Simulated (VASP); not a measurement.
Mn3IrN, 5 atoms in the cell. It takes space group Pm-3m (No. 221, cubic). The conventional cell has a = 3.940 Å, b = 3.940 Å, c = 3.940 Å, α = 90.00°, β = 90.00°, γ = 90.00°. Ir (site symmetry m-3m) has 12 Mn at 2.79 Å and 8 N at 3.41 Å within 3.7 Å. Within 2.6 Å of Mn (site symmetry 4/mmm) lie 2 N at 1.97 Å. N (site symmetry m-3m) has 6 Mn at 1.97 Å within 2.6 Å. 

```yaml
Program: VASP 6.6.1
Task: single point
Functional: PBE
Potentials_or_basis: VASP PAW PBE potentials, release 64 (Ir, Mn_pv, N)
Cutoff: 520 eV
k_mesh: 9 × 9 × 9
Occupations: fermi-dirac, width 0.1 eV
Spin: no spin polarisation
Dipole_correction: no
k_mesh_for_the_DOS: 14 × 14 × 14
Occupations_for_the_DOS: tetrahedron
Further_INCAR_settings: ALGO = Normal; EDIFF = 1e-06; NBANDS = 34
```

Potentials or basis: VASP PAW PBE potentials, release 64 (Ir, Mn_pv, N).

Run with:

```console
$ cat potpaw_PBE.64/Ir/POTCAR potpaw_PBE.64/Mn_pv/POTCAR potpaw_PBE.64/N/POTCAR > POTCAR
$ cp INCAR.step1 INCAR
$ cp KPOINTS.step1 KPOINTS
$ mpirun -np 1 vasp_std > vasp.out
$ cp INCAR.step2 INCAR
$ cp KPOINTS.step2 KPOINTS
$ mpirun -np 1 vasp_std > vasp.out
```

Hardware: 1 thread of Intel(R) Xeon(R) Platinum 8488C (Sapphire Rapids), with other jobs on the host.

Question: How long does it take, and how much memory?

Answer: It took 3.7 min on 1 thread of Intel(R) Xeon(R) Platinum 8488C (Sapphire Rapids), on a shared host, peak memory 0.33 GiB. Counts: k points 120.
